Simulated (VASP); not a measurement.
A run of VASP 6.6.1:

The input INCAR:

```
ALGO = Normal ; EDIFF = 1E-6
ENCUT = 500 ; GGA = PE
GGA_COMPAT = False ; ISIF = 2
ISMEAR = 0 ; LASPH = True
LCHARG = False ; LREAL = False
LWAVE = False ; NBANDS = 14
NELM = 120 ; PREC = Accurate
SIGMA = 0.02
```

KPOINTS

```
k-points
0
Gamma
  8 8 8
```

The input POSCAR:

```
NaCl
1.0
    0.0000000000      2.6430323312      2.6430323312
    2.6430323312      0.0000000000      2.6430323312
    2.6430323312      2.6430323312      0.0000000000
Na Cl
1 1
Direct
    0.0000000000      0.0000000000      0.0000000000
    0.5000000000      0.5000000000      0.5000000000
```

Potentials or basis: VASP PAW PBE potentials, release 64 (Na_pv, Cl).

Command:

```bash
$ cat potpaw_PBE.64/Na_pv/POTCAR potpaw_PBE.64/Cl/POTCAR > POTCAR
$ mpirun -np 1 vasp_std > vasp.out
```

Hardware: 1 thread of Intel Xeon 8481C, on a shared host.

Problem. How long does it take, and how much memory?

Solution. Run time: 12 s on 1 thread of Intel Xeon 8481C (shared host), peak memory 0.15 GiB. Counts: scf iterations 11, k points 29.
